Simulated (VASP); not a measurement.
# CaCu3C2 (P4/mmm) in VASP: a series of runs

CaCu3C2 is run at these levels: PBE; tasks: relaxation of cell and atoms.

Program: VASP 6.6.1. These are calculated values, not measurements. Logs are shortened: lines on timing, memory, paths and dates and some standing lists are left out, and cuts for length are marked.

**1. The cell of the first run**

It takes space group P4/mmm (No. 123, tetragonal). The conventional cell has a = 3.116 Å, b = 3.116 Å, c = 10.415 Å, α = 90.00°, β = 90.00°, γ = 90.00°. Within 4.1 Å of Ca (site symmetry 4/mmm) lie 4 Ca at 3.12 Å and 8 Cu at 3.14 Å and 2 C at 3.62 Å. Within 3.6 Å of Cu (site symmetry 4/mmm) lie 8 C at 2.72 Å and 6 Cu at 2.97 to 3.12 Å. Cu (site symmetry 4mm) has 4 C at 2.60 Å and 5 Cu at 2.97 to 3.12 Å and 4 Ca at 3.14 Å within 3.4 Å. C (site symmetry 4mm) has 8 Cu at 2.60 to 2.72 Å and 5 C at 3.12 to 3.18 Å within 3.4 Å.

The cell was generated, and may not be a known phase.

**2. Relaxation of cell and atoms, PBE**

INCAR

```
SYSTEM = CaCu3C2
ALGO     = Normal         ! electronic algorithm
EDIFF    = 1E-7           ! SCF threshold, eV
EDIFFG   = -0.04          ! ionic threshold
ENCUT    = 600            ! plane-wave cutoff, eV
GGA      = PE             ! functional
IBRION   = 2              ! ionic algorithm
ISIF     = 3              ! what is computed and relaxed
ISMEAR   = 0              ! smearing method
LASPH    = .TRUE.         ! aspherical terms in the spheres
LCHARG   = .FALSE.        ! write CHGCAR
LREAL    = .FALSE.        ! projectors in reciprocal space
LWAVE    = .FALSE.        ! write WAVECAR
NELM     = 100            ! most SCF steps
NSW      = 90             ! ionic steps
PREC     = Accurate       ! precision mode
SIGMA    = 0.1            ! smearing width, eV
```

KPOINTS

```
k-points
0
G
  6 6 2
  0 0 0
```

POSCAR

```
CaCu3C2
1.0
    3.1157223600      0.0000000000      0.0000000000
    0.0000000000      3.1157223600      0.0000000000
    0.0000000000      0.0000000000     10.4152601400
Ca Cu C
1 3 2
Direct
    0.5000000000      0.5000000000      0.5000000000
    0.0000000000      0.0000000000      0.0000000000
    0.0000000000      0.0000000000      0.7145522800
    0.0000000000      0.0000000000      0.2854477200
    0.5000000000      0.5000000000      0.8473602500
    0.5000000000      0.5000000000      0.1526397500
```

Potentials or basis: VASP PAW PBE potentials, release 64 (Ca_sv, Cu, C).

Run with:

```sh
$ cat potpaw_PBE.64/Ca_sv/POTCAR potpaw_PBE.64/Cu/POTCAR potpaw_PBE.64/C/POTCAR > POTCAR
$ mpirun -np 1 vasp_std > vasp.out
```

OUTCAR:

```text
SYSTEM = CaCu3C2
   EDIFF = 1E-7
   EDIFFG = -0.04
   ENCUT = 600
   GGA = PE
   IBRION = 2
   ISIF = 3
   ISMEAR = 0
   LASPH = .TRUE.
   LREAL = .FALSE.
   NELM = 100
   NSW = 90
   PREC = Accurate

 ion  position               nearest neighbor table
   1  0.500  0.500  0.500-
   2  0.000  0.000  0.000-
   3  0.000  0.000  0.715-
   4  0.000  0.000  0.285-
   5  0.500  0.500  0.847-
   6  0.500  0.500  0.153-

  LATTYP: Found a simple tetragonal cell.
 ALAT       =     3.1157223600
 C/A-ratio  =     3.3428075215

  Lattice vectors:

 A1 = (   3.1157223600,   0.0000000000,   0.0000000000)
 A2 = (   0.0000000000,   3.1157223600,   0.0000000000)
 A3 = (   0.0000000000,   0.0000000000,  10.4152601400)

Analysis of symmetry for initial positions (statically):
=====================================================================
 Subroutine PRICEL returns:
 Original cell was already a primitive cell.

 Routine SETGRP: Setting up the symmetry group for a
 simple tetragonal supercell.

 Subroutine GETGRP returns: Found 16 space group operations
 (whereof 16 operations were pure point group operations)
 out of a pool of 16 trial point group operations.

The static configuration has the point symmetry D_4h.

Analysis of symmetry for dynamics (positions and initial velocities):
=====================================================================
 Subroutine PRICEL returns:
 Original cell was already a primitive cell.

 Routine SETGRP: Setting up the symmetry group for a
 simple tetragonal supercell.

 Subroutine GETGRP returns: Found 16 space group operations
 (whereof 16 operations were pure point group operations)
 out of a pool of 16 trial point group operations.

The dynamic configuration has the point symmetry D_4h.

 Subroutine INISYM returns: Found 16 space group operations
 (whereof 16 operations are pure point group operations),
 and found     1 'primitive' translations

----------------------------------------------------------------------------------------

                                     Primitive cell

  volume of cell :     101.1085

  direct lattice vectors                    reciprocal lattice vectors
     3.115722360  0.000000000  0.000000000     0.320952859  0.000000000  0.000000000
     0.000000000  3.115722360  0.000000000     0.000000000  0.320952859  0.000000000
     0.000000000  0.000000000 10.415260140     0.000000000  0.000000000  0.096012964

  length of vectors
     3.115722360  3.115722360 10.415260140     0.320952859  0.320952859  0.096012964

  position of ions in fractional coordinates (direct lattice)
     0.500000000  0.500000000  0.500000000
     0.000000000  0.000000000  0.000000000
     0.000000000  0.000000000  0.714552280
     0.000000000  0.000000000  0.285447720
     0.500000000  0.500000000  0.847360250
     0.500000000  0.500000000  0.152639750

  ion indices of the primitive-cell ions
   primitive index   ion index
                 1           1
                 2           2
                 3           3
                 4           4
                 5           5
                 6           6

----------------------------------------------------------------------------------------

 KPOINTS: k-points

Automatic generation of k-mesh.
 Grid dimensions read from file:
 generate k-points for:    6    6    2

 Generating k-lattice:

  Cartesian coordinates                     Fractional coordinates (reciprocal lattice)
     0.053492143  0.000000000  0.000000000     0.166666667  0.000000000  0.000000000
     0.000000000  0.053492143  0.000000000     0.000000000  0.166666667  0.000000000
     0.000000000  0.000000000  0.048006482     0.000000000  0.000000000  0.500000000

  Length of vectors
     0.053492143  0.053492143  0.048006482

  Shift w.r.t. Gamma in fractional coordinates (k-lattice)
     0.000000000  0.000000000  0.000000000

 Subroutine IBZKPT returns following result:
 ===========================================

 Found     20 irreducible k-points:

 Following reciprocal coordinates:
            Coordinates               Weight
  0.000000  0.000000  0.000000      1.000000
  0.166667  0.000000  0.000000      4.000000
  0.333333  0.000000  0.000000      4.000000
  0.500000  0.000000  0.000000      2.000000
  0.166667  0.166667  0.000000      4.000000
  0.333333  0.166667  0.000000      8.000000
[... 12 lines left out ...]
  0.500000  0.333333  0.500000      4.000000
  0.500000  0.500000  0.500000      1.000000
   k-points           NKPTS =     20   k-points in BZ     NKDIM =     20   number of bands    NBANDS=     30
   number of dos      NEDOS =    301   number of ions     NIONS =      6
   total plane-waves  NPLWV =  65856
   dimension x,y,z NGX =    28 NGY =   28 NGZ =   84
   dimension x,y,z NGXF=    56 NGYF=   56 NGZF=  168
   ions per type =               1   3   2
   NGX,Y,Z   is equivalent  to a cutoff of  14.94, 14.94, 13.41 a.u.
   NGXF,Y,Z  is equivalent  to a cutoff of  29.88, 29.88, 26.82 a.u.
 SYSTEM =  CaCu3C2
   PREC   = accura    normal or accurate (medium, high low for compatibility)
   ISTART =      0    job   : 0-new  1-cont  2-samecut
   ICHARG =      2    charge: 1-file 2-atom 10-const
   ISPIN  =      1    spin polarized calculation?
   LNONCOLLINEAR =      F non collinear calculations
   LSORBIT =      F    spin-orbit coupling
   LASPH  =      T    aspherical Exc in radial PAW
   ENCUT  =  600.0 eV  44.10 Ry    6.64 a.u.   6.22  6.22 20.80*2*pi/ulx,y,z
   NELM   =    100;   NELMIN=  2; NELMDL= -5     # of ELM steps
   EDIFF  = 0.1E-06   stopping-criterion for ELM
   LREAL  =      F    real-space projection
   EDIFFG = -.4E-01   stopping-criterion for IOM
   NSW    =     90    number of steps for IOM
   IBRION =      2    ionic relax: 0-MD 1-quasi-New 2-CG
   NFREE  =      1    steps in history (QN), initial steepest desc. (CG)
   ISIF   =      3    stress and relaxation
   ISYM   =      2    0-nonsym 1-usesym 2-fastsym
   POTIM  = 0.5000    time-step for ionic-motion
   TEBEG  =    0.0;   TEEND  =   0.0 temperature during run
   PSTRESS=    0.0 pullay stress
   NELECT =      51.0000    total number of electrons
   NUPDOWN=      -1.0000    fix difference up-down
   EMIN   =  10.00;   EMAX   =-10.00  energy-range for DOS
   EFERMI =   0.00;   METHOD = LEGACY
   ISMEAR =     0;   SIGMA  =   0.10  broadening in eV -4-tet -1-fermi 0-gaus
   EFERMI_NEDOS =   21; number of points for ismear=-14 and -15
   IALGO  =     38    algorithm
   IMIX   =      4    mixing-type and parameters
     AMIX     =   0.40;   BMIX     =  1.00
     AMIX_MAG =   1.60;   BMIX_MAG =  1.00
  volume/ion in A,a.u.               =      16.85       113.72
  Fermi-wavevector in a.u.,A,eV,Ry     =   1.303174  2.462641 23.106258  1.698262
  Thomas-Fermi vector in A             =   2.434193
   LORBIT       =      0    0 simple, 1 ext, 2 COOP (PROOUT), +10 PAW based schemes
   GGA     = PE    functional components
   LHFCALC =     F    Hartree Fock is set to
   AEXX    =    0.0000 exact exchange contribution
   IVDW    =     0    specifies the selected vdW correction
   LEPSILON=     F    determine dielectric tensor
   LRPA    =     F    only Hartree local field effects (RPA)
 conjugate gradient relaxation of ions
 non-spin polarized calculation
 Gauss-broadening in eV      SIGMA  =   0.10
  energy-cutoff  :      600.00
  volume of cell :      101.11
 maximum number of plane-waves:      3400
 NGX is ok and might be reduce to    28

--------------------------------------- Ionic step        1  -------------------------------------------

 number of electron      51.0000001 magnetization

 Free energy of the ion-electron system (eV)
  ---------------------------------------------------
  ext. energy  EPLUGINS =         0.00000000
  ---------------------------------------------------
  free energy    TOTEN  =       -20.90961127 eV

  energy without entropy =      -20.88401093  energy(sigma->0) =      -20.89681110

 E-fermi :   3.3964     XC(G=0): -10.2833

 val. band max:        3.3828253535   @ k =   0.3333   0.3333   0.0000
 cond. band min:       3.4071247915   @ k =   0.5000   0.1667   0.5000
 fundamental gap:      0.0242994380
 Fermi energy:         3.3964205104

 k-point     1 :       0.0000    0.0000    0.0000
  band No.  band energies     occupation
      1     -37.4371      2.00000
      2     -18.4296      2.00000
      3     -18.1873      2.00000
      4     -18.1873      2.00000
      5      -7.2523      2.00000
      6      -6.5959      2.00000
[... 762 lines left out ...]
  FREE ENERGIE OF THE ION-ELECTRON SYSTEM (eV)
  ---------------------------------------------------
  free  energy   TOTEN  =       -23.1974221161 eV

  energy  without entropy=      -23.1719663774  energy(sigma->0) =      -23.18469425

[... ionic steps 4 to 14 ...]

--------------------------------------- Ionic step       15  -------------------------------------------

 number of electron      51.0000017 magnetization

------------------------ aborting loop because EDIFF is reached ----------------------------------------

  FORCE on cell =-STRESS in cart. coord.  units (eV):
  Direction    XX          YY          ZZ          XY          YZ          ZX
  --------------------------------------------------------------------------------------
  -------------------------------------------------------------------------------------
  Total        0.0281703      0.0281703      0.3593220      0.0000000     -0.0000000     -0.0000000
  in kB        0.5868417      0.5868417      7.4853842      0.0000000     -0.0000000     -0.0000000
  external PRESSURE =       2.8863559 kB  Pullay stress =       0.0000000 kB
[... 65 lines left out ...]
  energy  without entropy=      -24.0272518971  energy(sigma->0) =      -24.03607279

--------------------------------------- Ionic step       17  -------------------------------------------

 number of electron      51.0000026 magnetization

 Free energy of the ion-electron system (eV)
  ---------------------------------------------------
  ext. energy  EPLUGINS =         0.00000000
  ---------------------------------------------------
  free energy    TOTEN  =       -24.04677004 eV

  energy without entropy =      -24.02898872  energy(sigma->0) =      -24.03787938

 E-fermi :   6.1155     XC(G=0): -11.4835

 val. band max:        6.1085795287   @ k =   0.1667   0.1667   0.5000
 cond. band min:       6.1200685254   @ k =   0.5000   0.1667   0.5000
 fundamental gap:      0.0114889967
 Fermi energy:         6.1154936128

 k-point     1 :       0.0000    0.0000    0.0000
  band No.  band energies     occupation
      1     -34.9688      2.00000
      2     -15.9517      2.00000
      3     -15.5025      2.00000
      4     -15.5025      2.00000
      5      -6.6506      2.00000
      6      -6.2710      2.00000
[... 682 lines left out ...]
  FREE ENERGIE OF THE ION-ELECTRON SYSTEM (eV)
  ---------------------------------------------------
  free  energy   TOTEN  =       -24.0467700389 eV

  energy  without entropy=      -24.0289887231  energy(sigma->0) =      -24.03787938

 reached required accuracy - stopping structural energy minimisation
```

It took 24 min on 1 thread of Intel Xeon Platinum 8259CL at 2.50GHz (Skylake/Cascade Lake), shared host; peak memory 0.32 GiB.

Results:

```
Free energy                           : -24.0468 eV
Relaxed volume                        : 12.83 Å³/atom
Relaxed cell                          : a = 2.885 Å, b = 2.885 Å, c = 9.254 Å, α = 90.00°, β = 90.00°, γ = 90.00°
Space group after relaxing (to 0.1 Å) : P4/mmm (No. 123)
Energy gained by relaxing             : 522.9 meV/atom
Ionic steps                           : 17
Pressure after relaxing               : 0.1 GPa
Largest force after relaxing          : 0.008 eV/Å
Band gap on the k mesh                : zero (an odd number of electrons rules out a gap without spin polarisation)
```

Forces in eV/Å, atoms in the order of the input:
```
Ca   0.000  0.000  0.000
Cu   0.000  0.000  0.000
Cu   0.000  0.000 -0.008
Cu   0.000  0.000  0.008
C    0.000  0.000  0.007
C    0.000  0.000 -0.007
```

The path:
| step | energy change (eV) | largest force (eV/Å) | pressure (GPa) | volume (Å³) |
| --- | --- | --- | --- | --- |
| 1 | 0.0000 | 1.3615 | -15.97 | 101.11 |
| 2 | -2.0708 | 1.7533 | -6.78 | 78.45 |
| 3 | -2.2878 | 1.7227 | 1.46 | 71.58 |
| 4 | -2.2881 | 1.7124 | 2.40 | 71.01 |
| 5 | -2.5861 | 0.9715 | 4.22 | 70.43 |
| 6 | -2.6751 | 1.0118 | 10.98 | 69.38 |
| 7 | -2.7296 | 0.7788 | 7.28 | 69.86 |
| 8 | -2.9379 | 0.6303 | -0.69 | 75.58 |
| 9 | -2.9426 | 0.6058 | -1.73 | 76.58 |
| 10 | -2.9916 | 0.4513 | -0.64 | 76.20 |
| 11 | -3.0222 | 0.4290 | 1.23 | 75.63 |
| 12 | -3.0675 | 0.3331 | 0.06 | 76.55 |
| 13 | -3.1089 | 0.1993 | -1.96 | 78.35 |
| 14 | -3.1107 | 0.1640 | -2.32 | 78.71 |
| 15 | -3.1353 | 0.1326 | 0.29 | 76.91 |
| 16 | -3.1353 | 0.1329 | 0.32 | 76.91 |
| 17 | -3.1372 | 0.0076 | 0.08 | 77.01 |

Final structure:
```cif
data_structure
_symmetry_space_group_name_H-M 'P 1'
_symmetry_Int_Tables_number 1
_cell_length_a 2.8848
_cell_length_b 2.8848
_cell_length_c 9.2538
_cell_angle_alpha 90.000
_cell_angle_beta 90.000
_cell_angle_gamma 90.000
_cell_volume 77.01
loop_
_atom_site_label
_atom_site_type_symbol
_atom_site_fract_x
_atom_site_fract_y
_atom_site_fract_z
_atom_site_occupancy
Ca1 Ca 0.50000 0.50000 0.50000 1
Cu1 Cu 0.00000 0.00000 0.00000 1
Cu2 Cu 0.00000 0.00000 0.74439 1
Cu3 Cu 0.00000 0.00000 0.25561 1
C1 C 0.50000 0.50000 0.79282 1
C2 C 0.50000 0.50000 0.20718 1
```

Levels at points of the mesh, in eV from the Fermi level:
```tsv
k point	band 23	band 24	band 25	band 26	band 27	band 28
(0.00, 0.00, 0.00)	-1.72	-0.61	0.42	0.42	0.53	0.53
(0.50, 0.00, 0.00)	-1.58	-1.46	-0.19	0.15	0.38	1.11
(0.50, 0.50, 0.00)	-1.91	-1.52	-1.48	-1.31	0.34	0.75
(0.00, 0.00, 0.50)	-1.72	-0.43	0.33	0.33	0.63	0.63
(0.50, 0.00, 0.50)	-1.74	-1.34	-0.43	0.04	0.68	1.17
(0.50, 0.50, 0.50)	-1.86	-1.52	-1.48	-1.37	0.22	0.82
```

Caveat: the volume moved by over 15 % at a fixed basis, so the end points are rough.

(Part 1 of 2 ends here.)

The gap in the log of VASP goes by the Fermi energy; the results here count the filled bands.